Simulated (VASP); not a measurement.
# CdTe (F-43m) in VASP: a series of runs

The runs below take CdTe through elastic constants, dielectric tensor, density of states, with PBEsol, r2SCAN, RPBE, PBE.

All numbers are computed with VASP 6.6.1; they aren't measurements. Logs are shortened: lines on timing, memory, paths and dates and some standing lists are left out, and cuts for length are marked.

## Step 1: The cell of the first run

Symmetry: F-43m, No. 216, cubic system. The conventional cell has a = 6.410 Å, b = 6.410 Å, c = 6.410 Å, α = 90.00°, β = 90.00°, γ = 90.00°. Within 3.7 Å of Te (site symmetry -43m) lie 4 Cd at 2.78 Å. Within 3.7 Å of Cd (site symmetry -43m) lie 4 Te at 2.78 Å.

## Step 2: Elastic constants, PBEsol

Contents of INCAR:

```
SYSTEM = CdTe
PREC = Accurate
ENCUT = 600
EDIFF = 1E-8
ISMEAR = -1
SIGMA = 0.05
LREAL = .False.
LASPH = .True.
NELM = 80
ALGO = Normal
ISIF = 3
LWAVE = .False.
LCHARG = .True.
GGA = PS
IBRION = 6
NFREE = 2
POTIM = 0.015
NSW = 1
```

Contents of KPOINTS:

```
regular mesh
0
Gamma
  5 5 5
  0 0 0
```

Contents of POSCAR:

```
CdTe
1.0
    0.0000000000      3.2050000000      3.2050000000
    3.2050000000      0.0000000000      3.2050000000
    3.2050000000      3.2050000000      0.0000000000
Te Cd
1 1
Direct
    0.7500000000      0.7500000000      0.7500000000
    0.0000000000      0.0000000000      0.0000000000
```

Potentials or basis: VASP PAW PBE potentials, release 64 (Te, Cd).

Launch:

```
> cat potpaw_PBE.64/Te/POTCAR potpaw_PBE.64/Cd/POTCAR > POTCAR
> mpirun -np 1 vasp_std > vasp.out
```

OUTCAR:

```text
SYSTEM = CdTe
   PREC = Accurate
   ENCUT = 600
   EDIFF = 1E-8
   ISMEAR = -1
   LREAL = .False.
   LASPH = .True.
   NELM = 80
   ISIF = 3
   GGA = PS
   IBRION = 6
   NFREE = 2
   POTIM = 0.015
   NSW = 1

 ion  position               nearest neighbor table
   1  0.750  0.750  0.750-   2 2.78   2 2.78   2 2.78   2 2.78
   2  0.000  0.000  0.000-   1 2.78   1 2.78   1 2.78   1 2.78

  LATTYP: Found a face centered cubic cell.
 ALAT       =     6.4100000000

  Lattice vectors:

 A1 = (   0.0000000000,   3.2050000000,   3.2050000000)
 A2 = (   3.2050000000,   0.0000000000,   3.2050000000)
 A3 = (   3.2050000000,   3.2050000000,   0.0000000000)

Analysis of symmetry for initial positions (statically):
=====================================================================
 Subroutine PRICEL returns:
 Original cell was already a primitive cell.

 Routine SETGRP: Setting up the symmetry group for a
 face centered cubic supercell.

 Subroutine GETGRP returns: Found 24 space group operations
 (whereof 24 operations were pure point group operations)
 out of a pool of 48 trial point group operations.

The static configuration has the point symmetry T_d .

Analysis of symmetry for dynamics (positions and initial velocities):
=====================================================================
 Subroutine PRICEL returns:
 Original cell was already a primitive cell.

 Routine SETGRP: Setting up the symmetry group for a
 face centered cubic supercell.

 Subroutine GETGRP returns: Found 24 space group operations
 (whereof 24 operations were pure point group operations)
 out of a pool of 48 trial point group operations.

The dynamic configuration has the point symmetry T_d .

 Subroutine INISYM returns: Found 24 space group operations
 (whereof 24 operations are pure point group operations),
 and found     1 'primitive' translations

[... 698 lines left out ...]
      3      -5.6900      2.00000
      4      -5.6441      2.00000
      5      -5.5523      2.00000
      6      -4.9994      2.00000
      7      -1.9268      2.00000
      8      -0.0942      2.00000
      9       0.7540      2.00000
     10       5.2286      0.00000
     11       6.4482      0.00000
     12      10.0929      0.00000
     13      10.4039      0.00000

 [... further k-points ...]

------------------------ aborting loop because EDIFF is reached ----------------------------------------

  FORCE on cell =-STRESS in cart. coord.  units (eV):
  Direction    XX          YY          ZZ          XY          YZ          ZX
  --------------------------------------------------------------------------------------
  -------------------------------------------------------------------------------------
  Total        0.7762952      0.7779165      0.7779165      0.0000000      0.1073750      0.0000000
  in kB       18.8896283     18.9290772     18.9290772      0.0000000      2.6127621      0.0000000
  external PRESSURE =      18.9159276 kB  Pullay stress =       0.0000000 kB
[... 17 lines left out ...]
  FREE ENERGIE OF THE ION-ELECTRON SYSTEM (eV)
  ---------------------------------------------------
  free  energy   TOTEN  =        -5.4532854764 eV

  energy  without entropy=       -5.4532729914  energy(sigma->0) =       -5.45327923

 INTERNAL STRAIN TENSORS FROM STRAINED CELLS
 ============================================

 INTERNAL STRAIN TENSOR FOR ION    1 for displacements in x,y,z  (eV/Angst):
          X           Y           Z          XY          YZ          ZX
  --------------------------------------------------------------------------------
  x     0.00000    -0.00000    -0.00000     0.00000     7.20599    -0.00000
  y    -0.00000    -0.00000    -0.00000     0.00000     0.00000     7.20600
  z    -0.00000    -0.00000     0.00000     7.20624     0.00000    -0.00000

 INTERNAL STRAIN TENSORS FROM DISPLACED ATOMS
 ============================================

 INTERNAL STRAIN TENSOR FOR ION    1 for displacements in x,y,z  (eV/Angst):
          X           Y           Z          XY          YZ          ZX
  --------------------------------------------------------------------------------
  x     0.00000     0.00000     0.00000     0.00000     7.16248    -0.00000
  y    -0.00000     0.00000    -0.00000     0.00000     0.00000     7.16248
  z     0.00000     0.00000     0.00000     7.16248    -0.00000     0.00000

 INTERNAL STRAIN TENSOR FOR ION    2 for displacements in x,y,z  (eV/Angst):
          X           Y           Z          XY          YZ          ZX
  --------------------------------------------------------------------------------
  x     0.00000     0.00000     0.00000    -0.00000    -7.16028    -0.00000
  y     0.00000     0.00000     0.00000    -0.00000    -0.00000    -7.16028
  z     0.00000     0.00000     0.00000    -7.16028    -0.00000    -0.00000

 Eigenvectors and eigenvalues of the dynamical matrix
 ----------------------------------------------------

   1 f  =    4.555253 THz    28.621499 2PiTHz  151.946886 cm-1    18.839004 meV
             X         Y         Z           dx          dy          dz
      4.807500  4.807500  4.807500     0.000000   -0.684788   -0.000000
      0.000000  0.000000  0.000000    -0.000000    0.728742    0.000000
[... 21 lines left out ...]
   6 f/i=    0.002636 THz     0.016560 2PiTHz    0.087914 cm-1     0.010900 meV
             X         Y         Z           dx          dy          dz
      4.807500  4.807500  4.807500    -0.064881    0.358009    0.631415
      0.000000  0.000000  0.000000    -0.060968    0.336416    0.593332

--------------------------------------------------------------------------------------------------------

 ELASTIC MODULI CONTR FROM IONIC RELAXATION (kBar)
 Direction    XX          YY          ZZ          XY          YZ          ZX
 --------------------------------------------------------------------------------
 XX          -0.0000     -0.0000     -0.0000     -0.0000      0.0000      0.0000
 YY          -0.0000     -0.0000     -0.0000     -0.0000     -0.0000     -0.0000
 ZZ          -0.0000     -0.0000     -0.0000     -0.0000     -0.0000      0.0000
 XY          -0.0000     -0.0000     -0.0000   -245.9271     -0.0000     -0.0000
 YZ           0.0000     -0.0000     -0.0000     -0.0000   -245.9271     -0.0000
 ZX           0.0000     -0.0000      0.0000     -0.0000     -0.0000   -245.9271
 --------------------------------------------------------------------------------

 TOTAL ELASTIC MODULI (kBar)
 Direction    XX          YY          ZZ          XY          YZ          ZX
 --------------------------------------------------------------------------------
 XX         587.2765    430.2588    430.2588     -0.0000      0.0000      0.0000
 YY         430.2588    587.2765    430.2588     -0.0000      0.0000     -0.0000
 ZZ         430.2588    430.2588    587.2765     -0.0000     -0.0000     -0.0000
 XY          -0.0000     -0.0000     -0.0000    190.7814     -0.0000     -0.0000
 YZ           0.0000      0.0000     -0.0000     -0.0000    190.7814     -0.0000
 ZX           0.0000     -0.0000     -0.0000     -0.0000     -0.0000    190.7814
 --------------------------------------------------------------------------------
```

OSZICAR:

```text
N       E                     dE             d eps       ncg     rms          rms(c)
DAV:   1     0.118338944032E+03    0.11834E+03   -0.91077E+03   260   0.135E+03
DAV:   2    -0.937893995953E+00   -0.11928E+03   -0.11483E+03   305   0.303E+02
DAV:   3    -0.566982574750E+01   -0.47319E+01   -0.47237E+01   315   0.624E+01
[... 209 lines left out ...]
DAV:   4    -0.545328455568E+01    0.15958E-04   -0.79934E-05   802   0.658E-02    0.148E-02
DAV:   5    -0.545328559742E+01   -0.10417E-05   -0.36933E-06   782   0.139E-02    0.528E-03
DAV:   6    -0.545328540838E+01    0.18904E-06   -0.87125E-07   762   0.691E-03    0.280E-03
DAV:   7    -0.545328547035E+01   -0.61968E-07   -0.13871E-07   822   0.286E-03    0.530E-04
DAV:   8    -0.545328547640E+01   -0.60531E-08   -0.79953E-09   546   0.661E-04
  17 F= -.54532855E+01 E0= -.54532792E+01  d E =-.124850E-04
```

Run time: 6.4 min. Hardware: 1 thread of AMD EPYC 7R43 (Zen 3), shared host; peak memory 0.21 GiB.

Results:

```
Elastic constants C11, C12, C44                         : 61, 45, 19 GPa
Voigt bulk modulus                                      : 50 GPa
Highest phonon frequency at Γ, LO-TO splitting left out : 152 cm⁻¹
```

Phonon frequencies in cm⁻¹ (negative: imaginary):
```
              q point        frequencies
(0.000, 0.000, 0.000)  0 0 0 152 152 152
```

Elastic tensor in Voigt notation (GPa, in the Cartesian axes of the cell as first typed):
```
61 45 45  0  0  0
45 61 45  0  0  0
45 45 61  0  0  0
 0  0  0 19  0  0
 0  0  0  0 19  0
 0  0  0  0  0 19
```

Clamped-ion elastic tensor (GPa):
```
61 45 45  0  0  0
45 61 45  0  0  0
45 45 61  0  0  0
 0  0  0 44  0  0
 0  0  0  0 44  0
 0  0  0  0  0 44
```

Pressure term: the cell is under a pressure of 1.9 GPa, the mean of the first three numbers on OUTCAR's first "in kB" line. That line isn't among those quoted here. With IBRION = 6, VASP's tables follow a convention in which the nine constants of the upper-left block (C11, C12, …, C33) lack the cell's pressure, while stability, moduli and sound speeds follow from the slopes of stress against strain, which include it. So 1.9 GPa was added to those nine, and the others, such as C44, are unchanged. That makes C11 61 GPa in place of 59, and the Voigt bulk modulus 50 GPa in place of 48. The table in the OUTCAR excerpt is as VASP printed it.

Caveat: the cell is under stress, which shifts elastic constants; the PAW data sets were made with another functional, which shifts forces and pressure a little; spin-orbit coupling is left out, which moves the levels of the heavy elements.

## Step 3: Elastic constants, PBEsol

Contents of INCAR:

```
SYSTEM = CdTe
PREC = Accurate
ENCUT = 600
EDIFF = 1E-8
ISMEAR = 0
SIGMA = 0.01
LREAL = .False.
LASPH = .True.
NELM = 80
ALGO = Normal
ISIF = 3
LWAVE = .False.
LCHARG = .False.
GGA = PS
NBANDS = 16
IBRION = 6
NFREE = 2
POTIM = 0.015
NSW = 1
```

Contents of KPOINTS:

```
regular mesh
0
Gamma
  6 6 6
  0 0 0
```

POSCAR is that of step 2.

Potentials or basis: VASP PAW PBE potentials, release 64 (Te, Cd).

Launch:

```
> cat potpaw_PBE.64/Te/POTCAR potpaw_PBE.64/Cd/POTCAR > POTCAR
> mpirun -np 1 vasp_std > vasp.out
```

OUTCAR:

```text
SYSTEM = CdTe
   PREC = Accurate
   ENCUT = 600
   EDIFF = 1E-8
   ISMEAR = 0
   LREAL = .False.
   LASPH = .True.
   NELM = 80
   ISIF = 3
   GGA = PS
   IBRION = 6
   NFREE = 2
   POTIM = 0.015
   NSW = 1

 ion  position               nearest neighbor table
   1  0.750  0.750  0.750-   2 2.78   2 2.78   2 2.78   2 2.78
   2  0.000  0.000  0.000-   1 2.78   1 2.78   1 2.78   1 2.78

  LATTYP: Found a face centered cubic cell.
 ALAT       =     6.4100000000

  Lattice vectors:

 A1 = (   0.0000000000,   3.2050000000,   3.2050000000)
 A2 = (   3.2050000000,   0.0000000000,   3.2050000000)
 A3 = (   3.2050000000,   3.2050000000,   0.0000000000)
[... 870 lines left out ...]
          X           Y           Z          XY          YZ          ZX
  --------------------------------------------------------------------------------
  x     0.00000    -0.00000    -0.00000     0.00000     7.18694     0.00000
  y    -0.00000    -0.00000    -0.00000     0.00000     0.00000     7.18694
  z    -0.00000    -0.00000     0.00000     7.18694     0.00000     0.00000

 INTERNAL STRAIN TENSOR FOR ION    2 for displacements in x,y,z  (eV/Angst):
          X           Y           Z          XY          YZ          ZX
  --------------------------------------------------------------------------------
  x     0.00000     0.00000     0.00000     0.00000    -7.18398     0.00000
  y    -0.00000     0.00000    -0.00000     0.00000     0.00000    -7.18398
  z     0.00000     0.00000     0.00000    -7.18398     0.00000     0.00000

 Eigenvectors and eigenvalues of the dynamical matrix
 ----------------------------------------------------

   1 f  =    4.556455 THz    28.629053 2PiTHz  151.986990 cm-1    18.843977 meV
             X         Y         Z           dx          dy          dz
      4.807500  4.807500  4.807500     0.000000    0.684832    0.000000
      0.000000  0.000000  0.000000     0.000000   -0.728701    0.000000
[... 21 lines left out ...]
   6 f/i=    0.002907 THz     0.018263 2PiTHz    0.096955 cm-1     0.012021 meV
             X         Y         Z           dx          dy          dz
      4.807500  4.807500  4.807500     0.000000    0.000000    0.728701
      0.000000  0.000000  0.000000     0.000000    0.000000    0.684832

--------------------------------------------------------------------------------------------------------

 ELASTIC MODULI CONTR FROM IONIC RELAXATION (kBar)
 Direction    XX          YY          ZZ          XY          YZ          ZX
 --------------------------------------------------------------------------------
 XX          -0.0000     -0.0000      0.0000      0.0000     -0.0000      0.0000
 YY          -0.0000     -0.0000     -0.0000      0.0000      0.0000      0.0000
 ZZ           0.0000     -0.0000     -0.0000     -0.0000      0.0000      0.0000
 XY           0.0000      0.0000     -0.0000   -247.4513      0.0000      0.0000
 YZ          -0.0000      0.0000      0.0000      0.0000   -247.4513      0.0000
 ZX           0.0000      0.0000      0.0000      0.0000      0.0000   -247.4513
 --------------------------------------------------------------------------------

 TOTAL ELASTIC MODULI (kBar)
 Direction    XX          YY          ZZ          XY          YZ          ZX
 --------------------------------------------------------------------------------
 XX         585.4880    428.8336    428.8336      0.0000     -0.0000     -0.0000
 YY         428.8336    585.4880    428.8336      0.0000      0.0000      0.0000
 ZZ         428.8336    428.8336    585.4880     -0.0000      0.0000     -0.0000
 XY           0.0000      0.0000     -0.0000    191.3041      0.0000      0.0000
 YZ          -0.0000      0.0000      0.0000      0.0000    191.3041      0.0000
 ZX          -0.0000      0.0000     -0.0000      0.0000      0.0000    191.3041
 --------------------------------------------------------------------------------
```

OSZICAR:

```text
N       E                     dE             d eps       ncg     rms          rms(c)
DAV:   1     0.108265293860E+03    0.10827E+03   -0.89973E+03   512   0.110E+03
DAV:   2    -0.187828883888E+01   -0.11014E+03   -0.10479E+03   608   0.250E+02
DAV:   3    -0.569062385477E+01   -0.38123E+01   -0.38070E+01   640   0.477E+01
DAV:   4    -0.572531544949E+01   -0.34692E-01   -0.34690E-01   784   0.401E+00
[... 203 lines left out ...]
DAV:   4    -0.546749864577E+01    0.14299E-04   -0.65559E-05  1904   0.513E-02    0.146E-02
DAV:   5    -0.546749962478E+01   -0.97902E-06   -0.31581E-06  1760   0.106E-02    0.495E-03
DAV:   6    -0.546749947881E+01    0.14597E-06   -0.77944E-07  1808   0.564E-03    0.229E-03
DAV:   7    -0.546749953618E+01   -0.57368E-07   -0.93587E-08  1768   0.196E-03    0.495E-04
DAV:   8    -0.546749954178E+01   -0.56048E-08   -0.65805E-09  1552   0.506E-04
  17 F= -.54674995E+01 E0= -.54674995E+01  d E =-.855628E-24
```

It took 6.9 min on 1 thread of AMD EPYC 9R45 (Zen 5), shared host; peak memory 0.29 GiB.

What came out:

```yaml
Elastic_constants_C11_C12_C44: 60, 45, 19 GPa
Voigt_bulk_modulus: 50 GPa
Highest_phonon_frequency_at_Γ_LO-TO_splitting_left_out: 152 cm⁻¹
```

Phonon frequencies in cm⁻¹ (negative: imaginary):
| q point | frequencies |
| --- | --- |
| (0.000, 0.000, 0.000) | 0 0 0 152 152 152 |

Elastic tensor in Voigt notation (GPa, in the Cartesian axes of the cell as first typed):
```
60 45 45  0  0  0
45 60 45  0  0  0
45 45 60  0  0  0
 0  0  0 19  0  0
 0  0  0  0 19  0
 0  0  0  0  0 19
```

Clamped-ion elastic tensor (GPa):
```
60 45 45  0  0  0
45 60 45  0  0  0
45 45 60  0  0  0
 0  0  0 44  0  0
 0  0  0  0 44  0
 0  0  0  0  0 44
```

Pressure term: here the cell is under a pressure of 1.8 GPa, so 1.8 GPa was added to the nine constants of the upper-left block (C11, C12, …, C33). That makes C11 60 GPa in place of 59, and the Voigt bulk modulus 50 GPa in place of 48. The table in the OUTCAR excerpt is as VASP printed it.

Caveat: the cell is under stress, which shifts elastic constants; the PAW data sets were made with another functional, which shifts forces and pressure a little; spin-orbit coupling is left out, which moves the levels of the heavy elements.

(Continued in part 2 of 3.)
